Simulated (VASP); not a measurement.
In3GaP2, 6 atoms in the cell. It takes space group P6mm (No. 183, hexagonal). Conventional cell: a = 6.877 Å, b = 6.877 Å, c = 3.825 Å, α = 90.00°, β = 90.00°, γ = 120.00°. Within 3.6 Å of In (site symmetry 2mm) lie 4 P at 2.76 Å and 4 In at 3.44 Å. Ga (site symmetry 6mm) has 2 Ga at 3.83 Å and 12 In at 3.93 to 3.94 Å and 6 P at 3.97 Å within 5.0 Å. Within 3.6 Å of P (site symmetry 3m) lie 6 In at 2.76 Å. The cell was generated, and may not be a known phase.

- Program: VASP 6.6.1
- Task: single point
- Functional: PBE
- Potentials or basis: VASP PAW PBE potentials, release 64 (In_d, Ga_d, P)
- Cutoff: 520 eV
- k mesh: 6 × 6 × 10
- Occupations: gaussian, width 0.1 eV
- Spin: no spin polarisation
- Dipole correction: no
- Further INCAR settings: ALGO = Normal; EDIFF = 1e-06; NBANDS = 40

Potentials or basis: VASP PAW PBE potentials, release 64 (In_d, Ga_d, P).

Launch:

```bash
$ cat potpaw_PBE.64/In_d/POTCAR potpaw_PBE.64/Ga_d/POTCAR potpaw_PBE.64/P/POTCAR > POTCAR
$ mpirun -np 1 vasp_std > vasp.out
```

Hardware: 1 thread of Intel(R) Xeon(R) 6975P-C (Granite Rapids), with other jobs on the host.

Task: How long does it take, and how much memory?

Result: Run time: 2.4 min on 1 thread of Intel(R) Xeon(R) 6975P-C (Granite Rapids), on a shared host, peak memory 0.4 GiB. Counts: scf iterations 13, k points 42.
